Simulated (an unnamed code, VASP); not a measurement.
Pt: VASP beside the unnamed code

Contents of INCAR:

```
  ALGO = Normal
  DIPOL = 0.5 0.5 0.362
  EDIFF = 1E-6
  ENCUT = 400
  GGA = PE
  GGA_COMPAT = False
  IDIPOL = 3
  ISIF = 2
  ISMEAR = 1
  IVDW = 12
  LASPH = True
  LCHARG = True
  LDIPOL = True
  LELF = True
  LREAL = False
  LVACPOTAV = True
  LVHAR = True
  LWAVE = False
  NBANDS = 22
  NELM = 120
  NELMDL = -8
  PREC = Accurate
  SIGMA = 0.1
```

KPOINTS

```
k-points
0
Gamma
  15 15 1
```

POSCAR

```
Pt
1.0
    2.8939869419      0.0000000000      0.0000000000
   -1.4469934709      2.5062662099      0.0000000000
    0.0000000000      0.0000000000     36.4360328557
Pt
3
Direct
    0.0000000000      0.0000000000      0.3018989483
    0.6666666667      0.3333333333      0.3612687518
    0.3333333333      0.6666666667      0.4217163423
```

Input for the unnamed code:

```yaml
crystal:
  lattice:
    - [2.893986943, 0.0, 0.0]
    - [-1.4469934715, 2.5062662109, 0.0]
    - [0.0, 0.0, 36.4360328561]
  atoms:
    - { symbol: Pt, position: [0.0, 0.0, 0.3018989483] }
    - { symbol: Pt, position: [0.6666666667, 0.3333333333, 0.3612687381] }
    - { symbol: Pt, position: [0.3333333333, 0.6666666667, 0.4217163237] }
basis:
  ecutwfc: 420
kpoints:
  mp_grid: { grid: [15, 15, 1] }
hamiltonian:
  xc: pbe
  dispersion: d3bj
  pseudopotentials: { kind: paw, paw: { folder: soft_1 } }
scf:
  occupations: { method: methfessel_paxton, width: 0.1 }
  n_extra_bands: 8
  max_iter: 160
output:
  forces: true
  eigenvalues: true
  write_density: true
  write_potential: true
  elf: true
  volumetric_format: npy
efield:
  axis: 3
  dipole_correction: true
```

Alike in both runs: task single point; functional PBE; dispersion D3(BJ); k mesh 15 × 15 × 1; occupations methfessel-paxton of order 1, width 0.1 eV; no spin polarisation.

|  | VASP | unnamed code |
| --- | --- | --- |
| version | VASP 6.6.1 | unnamed code |
| potentials or method | VASP PAW PBE potentials, release 64 (Pt) | scalar-relativistic, plane waves, PAW |
| plane-wave cutoff (eV) | 400 | 420 |
| valence electrons in the cell | 30 | 54 |

|  | VASP | unnamed code | unnamed code less VASP |
| --- | --- | --- | --- |
| gap on the k mesh at the Fermi level (eV) | none | none | - |
| rms of the force components (eV/Å) | 0.100 | 0.097 | -0.0029 |

Atom by atom the forces differ by 0.011 eV/Å (rms over components). A gap of «none» marks a metal or a gap that the smearing closes. VASP's potentials hold 30 valence electrons a cell and the unnamed code's 54, so a difference there can come from the potentials and not from the codes. The unnamed code's warnings: xc potential rough in thin density.

Spin-orbit coupling is off throughout.

Time and hardware:

|  | VASP | unnamed code |
| --- | --- | --- |
| wall time | not given | 9.8 s |
| run on | 1 core | 2 threads |
| processor | Intel Xeon 8259CL | AMD EPYC 7R13 (Zen 3) |
| launch command | `mpirun -np 1 vasp_std > vasp.out` | `dft run input.yaml --threads 2 --pin off --max-ram 22528MiB --backend cpu --events-out ev --progress --plain --runs-dir out` |

Each run was timed once on a host shared with other jobs, which can slow it. A run may also have computed things that aren't shown. The unnamed code was a development build. These times show the scale of the cost.
